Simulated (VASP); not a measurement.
# Ga2Te2O (I4/mmm) in VASP: single point with PBE

Aim: the single point of Ga2Te2O with PBE.

All numbers are computed with VASP 6.6.1; they aren't measurements. Logs are shortened: lines on timing, memory, paths and dates and some standing lists are left out, and cuts for length are marked.

## Step 1: The cell of the first run

Symmetry: I4/mmm, No. 139, tetragonal system. Conventional cell: a = 4.213 Å, b = 4.213 Å, c = 13.473 Å, α = 90.00°, β = 90.00°, γ = 90.00°. Ga (site symmetry -4m2) has 4 Te at 2.76 Å and 4 Ga at 2.98 Å within 3.6 Å. Te (site symmetry 4mm) has 4 Ga at 2.76 Å and 1 Te at 3.15 Å and 4 O at 3.37 Å within 3.6 Å. O (site symmetry 4/mmm) has 8 Te at 3.37 Å and 8 Ga at 3.97 Å and 4 O at 4.21 Å within 4.4 Å.

The cell was generated, and may not be a known phase.

## Step 2: Single point, PBE

INCAR

```
PREC     = Accurate       # precision mode
ENCUT    = 600            # plane-wave cutoff, eV
EDIFF    = 1E-6           # SCF threshold, eV
ISMEAR   = 0              # smearing method
SIGMA    = 0.15           # smearing width, eV
LREAL    = F              # projectors in reciprocal space
LASPH    = T              # aspherical terms in the spheres
NELM     = 120            # most SCF steps
ALGO     = Normal         # electronic algorithm
ISIF     = 2              # what is computed and relaxed
LWAVE    = F              # write WAVECAR
LCHARG   = T              # write CHGCAR
GGA      = PE             # functional
LELF     = T              # ELF
LVHAR    = T            
NBANDS   = 30             # bands
GGA_COMPAT= F
```

KPOINTS

```
regular mesh
0
Gamma
  4 4 4
```

POSCAR

```
Ga2Te2O
1.0
   -2.1062579956      2.1062579956      6.7363641787
    2.1062579956     -2.1062579956      6.7363641787
    2.1062579956      2.1062579956     -6.7363641787
Ga Te O
2 2 1
Direct
    0.7500000000      0.2500000000      0.5000000000
    0.2500000000      0.7500000000      0.5000000000
    0.3829380788      0.3829380788      0.0000000000
    0.6170619212      0.6170619212      0.0000000000
    0.0000000000      0.0000000000      0.0000000000
```

Potentials or basis: VASP PAW PBE potentials, release 64 (Ga_d, Te, O).

Command:

```console
$ cat potpaw_PBE.64/Ga_d/POTCAR potpaw_PBE.64/Te/POTCAR potpaw_PBE.64/O/POTCAR > POTCAR
$ mpirun -np 1 vasp_std > vasp.out
```

OUTCAR:

```text
PREC = Accurate
   ENCUT = 600
   EDIFF = 1E-6
   ISMEAR = 0
   LREAL = F
   LASPH = T
   NELM = 120
   ISIF = 2
   GGA = PE

 ion  position               nearest neighbor table
   1  0.750  0.250  0.500-   3 2.76   4 2.76   3 2.76   4 2.76
   2  0.250  0.750  0.500-   3 2.76   4 2.76   3 2.76   4 2.76
   3  0.383  0.383  0.000-   2 2.76   1 2.76   1 2.76   2 2.76   4 3.15
   4  0.617  0.617  0.000-   2 2.76   1 2.76   1 2.76   2 2.76   3 3.15
   5  0.000  0.000  0.000-

  LATTYP: Found a body centered tetragonal cell.
 ALAT       =     4.2125159912
 C/A-ratio  =     3.1982616530

  Lattice vectors:

 A1 = (  -2.1062579956,   2.1062579956,   6.7363641787)
 A2 = (   2.1062579956,  -2.1062579956,   6.7363641787)
 A3 = (   2.1062579956,   2.1062579956,  -6.7363641787)

Analysis of symmetry for initial positions (statically):
=====================================================================
 Subroutine PRICEL returns:
 Original cell was already a primitive cell.

 Routine SETGRP: Setting up the symmetry group for a
 body centered tetragonal supercell.

 Subroutine GETGRP returns: Found 16 space group operations
 (whereof 16 operations were pure point group operations)
 out of a pool of 16 trial point group operations.

The static configuration has the point symmetry D_4h.

Analysis of symmetry for dynamics (positions and initial velocities):
=====================================================================
 Subroutine PRICEL returns:
 Original cell was already a primitive cell.

 Routine SETGRP: Setting up the symmetry group for a
 body centered tetragonal supercell.

 Subroutine GETGRP returns: Found 16 space group operations
 (whereof 16 operations were pure point group operations)
 out of a pool of 16 trial point group operations.

The dynamic configuration has the point symmetry D_4h.

 Subroutine INISYM returns: Found 16 space group operations
 (whereof 16 operations are pure point group operations),
 and found     1 'primitive' translations

----------------------------------------------------------------------------------------

                                     Primitive cell
[... 80 lines left out ...]
   LNONCOLLINEAR =      F non collinear calculations
   LSORBIT =      F    spin-orbit coupling
   LASPH  =      T    aspherical Exc in radial PAW
   ENCUT  =  600.0 eV  44.10 Ry    6.64 a.u.  14.71 14.71 14.71*2*pi/ulx,y,z
   NELM   =    120;   NELMIN=  2; NELMDL= -5     # of ELM steps
   EDIFF  = 0.1E-05   stopping-criterion for ELM
   LREAL  =      F    real-space projection
   EDIFFG = 0.1E-04   stopping-criterion for IOM
   NSW    =      0    number of steps for IOM
   IBRION =     -1    ionic relax: 0-MD 1-quasi-New 2-CG
   NFREE  =      0    steps in history (QN), initial steepest desc. (CG)
   ISIF   =      2    stress and relaxation
   ISYM   =      2    0-nonsym 1-usesym 2-fastsym
   POTIM  = 0.5000    time-step for ionic-motion
   TEBEG  =    0.0;   TEEND  =   0.0 temperature during run
   PSTRESS=    0.0 pullay stress
   NELECT =      44.0000    total number of electrons
   NUPDOWN=      -1.0000    fix difference up-down
   EMIN   =  10.00;   EMAX   =-10.00  energy-range for DOS
   EFERMI =   0.00;   METHOD = LEGACY
   ISMEAR =     0;   SIGMA  =   0.15  broadening in eV -4-tet -1-fermi 0-gaus
   EFERMI_NEDOS =   21; number of points for ismear=-14 and -15
   IALGO  =     38    algorithm
   IMIX   =      4    mixing-type and parameters
     AMIX     =   0.40;   BMIX     =  1.00
     AMIX_MAG =   1.60;   BMIX_MAG =  1.00
  volume/ion in A,a.u.               =      23.91       161.34
  Fermi-wavevector in a.u.,A,eV,Ry     =   1.173247  2.217116 18.728539  1.376509
  Thomas-Fermi vector in A             =   2.309663
   LORBIT       =      0    0 simple, 1 ext, 2 COOP (PROOUT), +10 PAW based schemes
   GGA     = PE    functional components
   LHFCALC =     F    Hartree Fock is set to
   AEXX    =    0.0000 exact exchange contribution
   IVDW    =     0    specifies the selected vdW correction
   LEPSILON=     F    determine dielectric tensor
   LRPA    =     F    only Hartree local field effects (RPA)
 non-spin polarized calculation
 Gauss-broadening in eV      SIGMA  =   0.15
  energy-cutoff  :      600.00
  volume of cell :      119.54
 maximum number of plane-waves:      4006
 NGX is ok and might be reduce to    60
   NGX = 29   NGY = 29   NGZ = 29

 number of electron      44.0000003 magnetization

 Free energy of the ion-electron system (eV)
  ---------------------------------------------------
  ext. energy  EPLUGINS =         0.00000000
  ---------------------------------------------------
  free energy    TOTEN  =       -15.60847190 eV

  energy without entropy =      -15.57098657  energy(sigma->0) =      -15.58972923

 E-fermi :   4.6367     XC(G=0):  -9.5481

 val. band max:        4.6292217182   @ k =  -0.2500   0.5000   0.2500
 cond. band min:       4.6730620480   @ k =  -0.2500  -0.2500   0.2500
 fundamental gap:      0.0438403298
 Fermi energy:         4.6366686903

 k-point     1 :       0.0000    0.0000    0.0000
  band No.  band energies     occupation
      1     -10.7590      2.00000
      2     -10.7408      2.00000
      3     -10.6152      2.00000
      4     -10.6095      2.00000
      5     -10.6095      2.00000
      6     -10.5116      2.00000
[... 418 lines left out ...]
     29      11.4119      0.00000
     30      11.4119      0.00000

------------------------ aborting loop because EDIFF is reached ----------------------------------------

  FORCE on cell =-STRESS in cart. coord.  units (eV):
  Direction    XX          YY          ZZ          XY          YZ          ZX
  --------------------------------------------------------------------------------------
  -------------------------------------------------------------------------------------
  Total       -0.0716770     -0.0716770      0.3308569      0.0000000      0.0000000     -0.0000000
  in kB       -0.9606863     -0.9606863      4.4344741      0.0000000      0.0000000     -0.0000000
  external PRESSURE =       0.8377005 kB  Pullay stress =       0.0000000 kB

 VOLUME and BASIS-vectors are now :
 -----------------------------------------------------------------------------
  energy-cutoff  :      600.00
  volume of cell :      119.54
      direct lattice vectors                 reciprocal lattice vectors
    -2.106257996  2.106257996  6.736364179     0.000000000  0.237387823  0.074224016
     2.106257996 -2.106257996  6.736364179     0.237387823  0.000000000  0.074224016
     2.106257996  2.106257996 -6.736364179     0.237387823  0.237387823  0.000000000

 POSITION                                       TOTAL-FORCE (eV/Angst)
 -----------------------------------------------------------------------------------
      0.00000      2.10626      3.36818         0.000000      0.000000      0.000000
      2.10626      0.00000      3.36818         0.000000      0.000000     -0.000000
      0.00000      0.00000      5.15922        -0.000000     -0.000000      0.019829
      0.00000      0.00000      8.31351         0.000000      0.000000     -0.019829
      0.00000      0.00000      0.00000         0.000000      0.000000      0.000000
 -----------------------------------------------------------------------------------
    total drift:                               -0.000000     -0.000000      0.000000

  FREE ENERGIE OF THE ION-ELECTRON SYSTEM (eV)
  ---------------------------------------------------
  free  energy   TOTEN  =       -15.6084718965 eV

  energy  without entropy=      -15.5709865726  energy(sigma->0) =      -15.58972923
```

OSZICAR:

```text
N       E                     dE             d eps       ncg     rms          rms(c)
DAV:   1     0.373488770542E+03    0.37349E+03   -0.21392E+04   804   0.209E+03
DAV:   2     0.377051372327E+02   -0.33578E+03   -0.32028E+03   856   0.541E+02
DAV:   3    -0.165601260165E+02   -0.54265E+02   -0.51859E+02   940   0.143E+02
DAV:   4    -0.195845607793E+02   -0.30244E+01   -0.30085E+01   916   0.358E+01
DAV:   5    -0.196633977552E+02   -0.78837E-01   -0.78813E-01  1036   0.550E+00    0.154E+01
DAV:   6    -0.221913757035E+02   -0.25280E+01   -0.98284E+01   940   0.281E+01    0.290E+01
DAV:   7    -0.162854168935E+02    0.59060E+01   -0.53489E+01   944   0.130E+01    0.705E+00
DAV:   8    -0.156163897340E+02    0.66903E+00   -0.63466E+00   838   0.684E+00    0.296E+00
DAV:   9    -0.156342018009E+02   -0.17812E-01   -0.28476E-01   928   0.255E+00    0.253E+00
DAV:  10    -0.156318194377E+02    0.23824E-02   -0.11465E-02  1072   0.540E-01    0.255E+00
DAV:  11    -0.156121494332E+02    0.19670E-01   -0.36650E-02  1078   0.392E-01    0.407E+00
DAV:  12    -0.156112245165E+02    0.92492E-03   -0.12451E-01   862   0.781E-01    0.138E+00
DAV:  13    -0.156097887129E+02    0.14358E-02   -0.39805E-03   944   0.264E-01    0.117E+00
DAV:  14    -0.156085358903E+02    0.12528E-02   -0.46635E-03   860   0.170E-01    0.376E-01
DAV:  15    -0.156084789080E+02    0.56982E-04   -0.38035E-04   980   0.729E-02    0.446E-02
DAV:  16    -0.156084726931E+02    0.62150E-05   -0.66891E-05  1006   0.234E-02    0.196E-02
DAV:  17    -0.156084718965E+02    0.79658E-06   -0.30079E-06   810   0.105E-02
   1 F= -.15608472E+02 E0= -.15589729E+02  d E =-.374853E-01
```

stdout:

```text
POSCAR found type information on POSCAR GaTeO
 POSCAR found :  3 types and       5 ions
 scaLAPACK will be used
 LDA part: xc-table for (Slater+PW92), standard interpolation
 POSCAR, INCAR and KPOINTS ok, starting setup
 FFT: planning ... GRIDC
 FFT: planning ... GRID_SOFT
 FFT: planning ... GRID
 WAVECAR not read
 entering main loop
```

It took 6 min on 1 thread of Intel Xeon 8481C, shared host; peak memory 0.49 GiB.

What came out:

```yaml
Free_energy: -15.6085 eV
Pressure: 0.1 GPa
Largest_force: 0.020 eV/Å
Band_gap_on_the_k_mesh: zero (bands 22 and 23 overlap by 0.54 eV)
```

Forces on the atoms (eV/Å):
```
Ga   0.000  0.000  0.000
Ga   0.000  0.000  0.000
Te   0.000  0.000  0.020
Te   0.000  0.000 -0.020
O    0.000  0.000  0.000
```

Stress tensor (GPa, compression positive):
```
-0.10  0.00  0.00
 0.00 -0.10  0.00
 0.00  0.00  0.44
```

Caveat: the k points lie up to 0.39 Å⁻¹ apart, too coarse for converged energies and pressures of a metal; spin-orbit coupling is left out, which moves the levels of the heavy elements.

The gap in the log of VASP goes by the Fermi energy; the results here count the filled bands.